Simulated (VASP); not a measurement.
# Ti (P6_3/mmc) in VASP: relaxation of cell and atoms with PBEsol

Aim: the relaxation of cell and atoms of Ti with PBEsol.

Everything below comes from runs of VASP 6.6.1. Logs are shortened: lines on timing, memory, paths and dates and some standing lists are left out, and cuts for length are marked.

**1. The cell of the first run**

It takes space group P6_3/mmc (No. 194, hexagonal). The conventional cell has a = 2.950 Å, b = 2.950 Å, c = 4.680 Å, α = 90.00°, β = 90.00°, γ = 120.00°. Ti (site symmetry -6m2) has 12 Ti at 2.89 to 2.95 Å within 3.8 Å.

**2. Relaxation of cell and atoms, PBEsol**

File INCAR:

```
ALGO = Normal
EDIFF = 1E-7
EDIFFG = -0.02
ENCUT = 500
GGA = PS
GGA_COMPAT = False
IBRION = 2
ISIF = 3
ISMEAR = -1
LASPH = True
LCHARG = False
LREAL = False
LWAVE = False
NELM = 120
NELMIN = 4
NSW = 60
PREC = Accurate
SIGMA = 0.1
```

File KPOINTS:

```
k-points
0
Gamma
  18 18 10
```

File POSCAR:

```
Ti
1.0
    2.9500000000      0.0000000000      0.0000000000
   -1.4750000000      2.5547750000      0.0000000000
    0.0000000000      0.0000000000      4.6800000000
Ti
2
Direct
    0.3333333333      0.6666666667      0.2500000000
    0.6666666667      0.3333333333      0.7500000000
```

Potentials or basis: VASP PAW PBE potentials, release 64 (Ti_sv).

Run with:

```sh
cat potpaw_PBE.64/Ti_sv/POTCAR > POTCAR
mpirun -np 1 vasp_std > vasp.out
```

OUTCAR:

```text
EDIFF = 1E-7
   EDIFFG = -0.02
   ENCUT = 500
   GGA = PS
   IBRION = 2
   ISIF = 3
   ISMEAR = -1
   LASPH = True
   LREAL = False
   NELM = 120
   NELMIN = 4
   NSW = 60
   PREC = Accurate

 ion  position               nearest neighbor table
   1  0.333  0.667  0.250-   2 2.89   2 2.89   2 2.89   2 2.89   2 2.89   2 2.89
   2  0.667  0.333  0.750-   1 2.89   1 2.89   1 2.89   1 2.89   1 2.89   1 2.89

  LATTYP: Found a hexagonal cell.
 ALAT       =     2.9500000000
 C/A-ratio  =     1.5864406780

  Lattice vectors:

 A1 = (   2.9500000000,   0.0000000000,   0.0000000000)
 A2 = (  -1.4750000000,   2.5547750000,   0.0000000000)
 A3 = (   0.0000000000,   0.0000000000,   4.6800000000)

Analysis of symmetry for initial positions (statically):
=====================================================================
 Subroutine PRICEL returns:
 Original cell was already a primitive cell.

 Routine SETGRP: Setting up the symmetry group for a
 hexagonal supercell.

 Subroutine GETGRP returns: Found 24 space group operations
 (whereof 12 operations were pure point group operations)
 out of a pool of 24 trial point group operations.

The static configuration has the point symmetry D_3d.
 The point group associated with its full space group is D_6h.

Analysis of symmetry for dynamics (positions and initial velocities):
=====================================================================
 Subroutine PRICEL returns:
 Original cell was already a primitive cell.

 Routine SETGRP: Setting up the symmetry group for a
 hexagonal supercell.

 Subroutine GETGRP returns: Found 24 space group operations
 (whereof 12 operations were pure point group operations)
 out of a pool of 24 trial point group operations.

The dynamic configuration has the point symmetry D_3d.
 The point group associated with its full space group is D_6h.

 Subroutine INISYM returns: Found 24 space group operations
 (whereof 12 operations are pure point group operations),
 and found     1 'primitive' translations

----------------------------------------------------------------------------------------

                                     Primitive cell

  volume of cell :      35.2712

  direct lattice vectors                    reciprocal lattice vectors
     2.950000000  0.000000000  0.000000000     0.338983051  0.195711951  0.000000000
    -1.475000000  2.554775000  0.000000000     0.000000000  0.391423902  0.000000000
     0.000000000  0.000000000  4.680000000     0.000000000  0.000000000  0.213675214

  length of vectors
     2.950000000  2.950000051  4.680000000     0.391423909  0.391423902  0.213675214

  position of ions in fractional coordinates (direct lattice)
     0.333333333  0.666666667  0.250000000
     0.666666667  0.333333333  0.750000000

  ion indices of the primitive-cell ions
   primitive index   ion index
                 1           1
                 2           2

----------------------------------------------------------------------------------------

 KPOINTS: k-points

Automatic generation of k-mesh.
 Grid dimensions read from file:
 generate k-points for:   18   18   10

 Generating k-lattice:

  Cartesian coordinates                     Fractional coordinates (reciprocal lattice)
     0.018832392  0.010872886  0.000000000     0.055555556 -0.000000000  0.000000000
     0.000000000  0.021745772  0.000000000     0.000000000  0.055555556  0.000000000
     0.000000000  0.000000000  0.021367521     0.000000000  0.000000000  0.100000000

  Length of vectors
     0.021745773  0.021745772  0.021367521

  Shift w.r.t. Gamma in fractional coordinates (k-lattice)
     0.000000000  0.000000000  0.000000000

 Subroutine IBZKPT returns following result:
 ===========================================

 Found    222 irreducible k-points:

 Following reciprocal coordinates:
            Coordinates               Weight
  0.000000  0.000000  0.000000      1.000000
  0.055556  0.000000  0.000000      6.000000
  0.111111  0.000000  0.000000      6.000000
  0.166667  0.000000  0.000000      6.000000
  0.222222  0.000000  0.000000      6.000000
  0.277778  0.000000  0.000000      6.000000
[... 16 lines left out ...]
  0.333333  0.111111  0.000000     12.000000
  0.388889  0.111111  0.000000     12.000000
 [... further k-points ...]
   k-points           NKPTS =    222   k-points in BZ     NKDIM =    222   number of bands    NBANDS=     16
   number of dos      NEDOS =    301   number of ions     NIONS =      2
   total plane-waves  NPLWV =  20736
   dimension x,y,z NGX =    24 NGY =   24 NGZ =   36
   dimension x,y,z NGXF=    48 NGYF=   48 NGZF=   72
   ions per type =               2
   NGX,Y,Z   is equivalent  to a cutoff of  13.53, 13.53, 12.79 a.u.
   NGXF,Y,Z  is equivalent  to a cutoff of  27.05, 27.05, 25.58 a.u.
 SYSTEM =  unknown system
   PREC   = accura    normal or accurate (medium, high low for compatibility)
   ISTART =      0    job   : 0-new  1-cont  2-samecut
   ICHARG =      2    charge: 1-file 2-atom 10-const
   ISPIN  =      1    spin polarized calculation?
   LNONCOLLINEAR =      F non collinear calculations
   LSORBIT =      F    spin-orbit coupling
   LASPH  =      T    aspherical Exc in radial PAW
   ENCUT  =  500.0 eV  36.75 Ry    6.06 a.u.   5.38  5.38  8.53*2*pi/ulx,y,z
   NELM   =    120;   NELMIN=  4; NELMDL= -5     # of ELM steps
   EDIFF  = 0.1E-06   stopping-criterion for ELM
   LREAL  =      F    real-space projection
   EDIFFG = -.2E-01   stopping-criterion for IOM
   NSW    =     60    number of steps for IOM
   IBRION =      2    ionic relax: 0-MD 1-quasi-New 2-CG
   NFREE  =      1    steps in history (QN), initial steepest desc. (CG)
   ISIF   =      3    stress and relaxation
   ISYM   =      2    0-nonsym 1-usesym 2-fastsym
   POTIM  = 0.5000    time-step for ionic-motion
   TEBEG  =    0.0;   TEEND  =   0.0 temperature during run
   PSTRESS=    0.0 pullay stress
   NELECT =      24.0000    total number of electrons
   NUPDOWN=      -1.0000    fix difference up-down
   EMIN   =  10.00;   EMAX   =-10.00  energy-range for DOS
   EFERMI =   0.00;   METHOD = LEGACY
   ISMEAR =    -1;   SIGMA  =   0.10  broadening in eV -4-tet -1-fermi 0-gaus
   EFERMI_NEDOS =   21; number of points for ismear=-14 and -15
   IALGO  =     38    algorithm
   IMIX   =      4    mixing-type and parameters
     AMIX     =   0.40;   BMIX     =  1.00
     AMIX_MAG =   1.60;   BMIX_MAG =  1.00
  volume/ion in A,a.u.               =      17.64       119.01
  Fermi-wavevector in a.u.,A,eV,Ry     =   1.439920  2.721054 28.209911  2.073370
  Thomas-Fermi vector in A             =   2.558722
   LORBIT       =      0    0 simple, 1 ext, 2 COOP (PROOUT), +10 PAW based schemes
   GGA     = PS    functional components
   LHFCALC =     F    Hartree Fock is set to
   AEXX    =    0.0000 exact exchange contribution
   IVDW    =     0    specifies the selected vdW correction
   LEPSILON=     F    determine dielectric tensor
   LRPA    =     F    only Hartree local field effects (RPA)
 conjugate gradient relaxation of ions
 non-spin polarized calculation
  energy-cutoff  :      500.00
  volume of cell :       35.27
 maximum number of plane-waves:       929
 NGX is ok and might be reduce to    24

--------------------------------------- Ionic step        1  -------------------------------------------

 number of electron      24.0000002 magnetization

 Free energy of the ion-electron system (eV)
  ---------------------------------------------------
  ext. energy  EPLUGINS =         0.00000000
  ---------------------------------------------------
  free energy    TOTEN  =       -16.67913559 eV

  energy without entropy =      -16.59993238  energy(sigma->0) =      -16.63953399

------------------------ aborting loop because EDIFF is reached ----------------------------------------

  FORCE on cell =-STRESS in cart. coord.  units (eV):
  Direction    XX          YY          ZZ          XY          YZ          ZX
  --------------------------------------------------------------------------------------
  -------------------------------------------------------------------------------------
  Total       -1.2631669     -1.2631670     -1.3401115     -0.0000000     -0.0000000     -0.0000000
  in kB      -57.3787138    -57.3787165    -60.8738790     -0.0000000     -0.0000000     -0.0000000
  external PRESSURE =     -58.5437698 kB  Pullay stress =       0.0000000 kB
[... 57 lines left out ...]
  energy  without entropy=      -16.6231139740  energy(sigma->0) =      -16.65868976

--------------------------------------- Ionic step        3  -------------------------------------------

 number of electron      23.9999999 magnetization

 Free energy of the ion-electron system (eV)
  ---------------------------------------------------
  ext. energy  EPLUGINS =         0.00000000
  ---------------------------------------------------
  free energy    TOTEN  =       -16.71473641 eV

  energy without entropy =      -16.64043585  energy(sigma->0) =      -16.67758613

 E-fermi :   8.6028     XC(G=0): -11.8222

 val. band max:        8.6025045731   @ k =   0.2222   0.2222   0.5000
 cond. band min:       8.6041047396   @ k =   0.3333   0.2222   0.3000
 fundamental gap:      0.0016001665
 Fermi energy:         8.6028236142

 k-point     1 :       0.0000    0.0000    0.0000
  band No.  band energies     occupation
      1     -47.9316      2.00000
      2     -47.7686      2.00000
      3     -24.6657      2.00000
      4     -23.9397      2.00000
      5     -23.9397      2.00000
      6     -23.8513      2.00000
[... 8 lines left out ...]
     15       9.9491      0.00000
     16       9.9491      0.00000
[... 420 lines left out ...]
  band No.  band energies     occupation
      1     -47.7912      2.00000
      2     -47.7378      2.00000
      3     -24.4526      2.00000
      4     -24.3166      2.00000
      5     -24.3139      2.00000
      6     -24.1309      2.00000
[... 8 lines left out ...]
     15       9.8488      0.00001
     16      11.9062      0.00000

 [... further k-points ...]
[... 5 lines left out ...]
  --------------------------------------------------------------------------------------
  -------------------------------------------------------------------------------------
  Total        0.0017210      0.0017210     -0.0195833      0.0000000      0.0000000     -0.0000000
  in kB        0.0825314      0.0825314     -0.9391068      0.0000000      0.0000000     -0.0000000
  external PRESSURE =      -0.2580147 kB  Pullay stress =       0.0000000 kB
[... 17 lines left out ...]
  FREE ENERGIE OF THE ION-ELECTRON SYSTEM (eV)
  ---------------------------------------------------
  free  energy   TOTEN  =       -16.7147364073 eV

  energy  without entropy=      -16.6404358463  energy(sigma->0) =      -16.67758613

 reached required accuracy - stopping structural energy minimisation
```

It took 8.4 min on 1 thread of Oxide Virtual Turin-like, shared host; peak memory 0.2 GiB.

What came out:

* Free energy: -16.7147 eV
* Relaxed volume: 16.71 Å³/atom
* Relaxed cell: a = 2.898 Å, b = 2.898 Å, c = 4.593 Å, α = 90.00°, β = 90.00°, γ = 120.00°
* Space group after relaxing (to 0.1 Å): P6_3/mmc (No. 194)
* Energy gained by relaxing: 17.8 meV/atom
* Ionic steps: 3
* Pressure after relaxing: 0.0 GPa
* Band gap on the k mesh: zero (bands 12 and 13 overlap by 1.12 eV)

The path:
| step | energy change (eV) | largest force (eV/Å) | pressure (GPa) | volume (Å³) |
| --- | --- | --- | --- | --- |
| 1 | 0.0000 | 0.0000 | -5.85 | 35.27 |
| 2 | -0.0151 | 0.0000 | 5.11 | 32.08 |
| 3 | -0.0356 | 0.0000 | -0.03 | 33.41 |

Final structure:
```cif
data_structure
_symmetry_space_group_name_H-M 'P 1'
_symmetry_Int_Tables_number 1
_cell_length_a 2.8982
_cell_length_b 2.8982
_cell_length_c 4.5929
_cell_angle_alpha 90.000
_cell_angle_beta 90.000
_cell_angle_gamma 120.000
_cell_volume 33.41
loop_
_atom_site_label
_atom_site_type_symbol
_atom_site_fract_x
_atom_site_fract_y
_atom_site_fract_z
_atom_site_occupancy
Ti1 Ti 0.33333 0.66667 0.25000 1
Ti2 Ti 0.66667 0.33333 0.75000 1
```

Caveat: the PAW data sets were made with another functional, which shifts forces and pressure a little.
